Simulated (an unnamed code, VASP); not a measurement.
Mo: VASP beside the unnamed code

Contents of POSCAR:

```
Mo
1.0
   -1.5752131668      1.5437089035      1.5752131668
    1.5752131668     -1.5437089035      1.5752131668
    1.5752131668      1.5437089035     -1.5752131668
Mo
1
Direct
    0.0000000000      0.0000000000      0.0000000000
```

INCAR.step1

```
PREC = Accurate
ENCUT = 520
ISMEAR = 0
SIGMA = 0.15
LREAL = F
LASPH = T
NELM = 80
NBANDS = 13
GGA = PE
ALGO = Normal
EDIFF = 1E-4
LWAVE = T
LCHARG = F
```

INCAR.step2

```
PREC = Accurate
ENCUT = 520
EDIFF = 1E-6
ISMEAR = 0
SIGMA = 0.15
LREAL = F
LASPH = T
NELM = 80
ALGO = Normal
ISIF = 2
LWAVE = F
LCHARG = F
METAGGA = R2SCAN
LMIXTAU = T
NBANDS = 13
ISTART = 1
```

The input KPOINTS:

```
regular mesh
0
Gamma
  26 26 26
```

Input for the unnamed code:

```yaml
crystal:
  lattice:
    - [-1.5752131668, 1.5437089035, 1.5752131668]
    - [1.5752131668, -1.5437089035, 1.5752131668]
    - [1.5752131668, 1.5437089035, -1.5752131668]
  atoms:
    - { symbol: Mo, position: [0.0, 0.0, 0.0] }
basis:
  ecutwfc: 500
kpoints:
  mp_grid: { grid: [26, 26, 26] }
hamiltonian:
  xc: r2scan
scf:
  occupations: { method: gaussian, width: 0.15 }
output:
  forces: true
  stress: true
  eigenvalues: true
```

Change from the starting cell: strain -0.0200 x Voigt [0, 1, 0, 0, 0, 0], atoms carried along.

Alike in both runs: task single point; functional r2SCAN; k mesh 26 × 26 × 26; occupations gaussian, width 0.15 eV; no spin polarisation.

|  | VASP | unnamed code |
| --- | --- | --- |
| version | VASP 6.6.1 | unnamed code |
| potentials or method | VASP PAW PBE potentials, release 64 (Mo_sv) | scalar-relativistic, plane waves, PAW |
| plane-wave cutoff (eV) | 520 | 500 |
| valence electrons in the cell | 14 | 14 |

```csv
,VASP,unnamed code,unnamed code less VASP
gap on the k mesh at the Fermi level (eV),none,none,-
pressure (GPa),7.1,5.9,-1.25
"traceless stress, the component that is largest in VASP (GPa)",4.92,4.92,0.000
```

VASP's potentials were made for PBE, not for r2SCAN. A gap of «none» marks a metal or a gap that the smearing closes.

Cost of the runs:

- unnamed code: 51 s of wall time on 1 thread of an Intel Xeon at 2.5 GHz (Skylake/Cascade Lake), started by `dft run input.yaml --threads 1 --pin off --max-ram 2560MiB --backend cpu --events-out ev --progress --plain --runs-dir out`.

Each run was timed once on a shared host, so it is rough. A run may also have computed things that aren't shown. The unnamed code was a development build. These times show the scale of the cost.
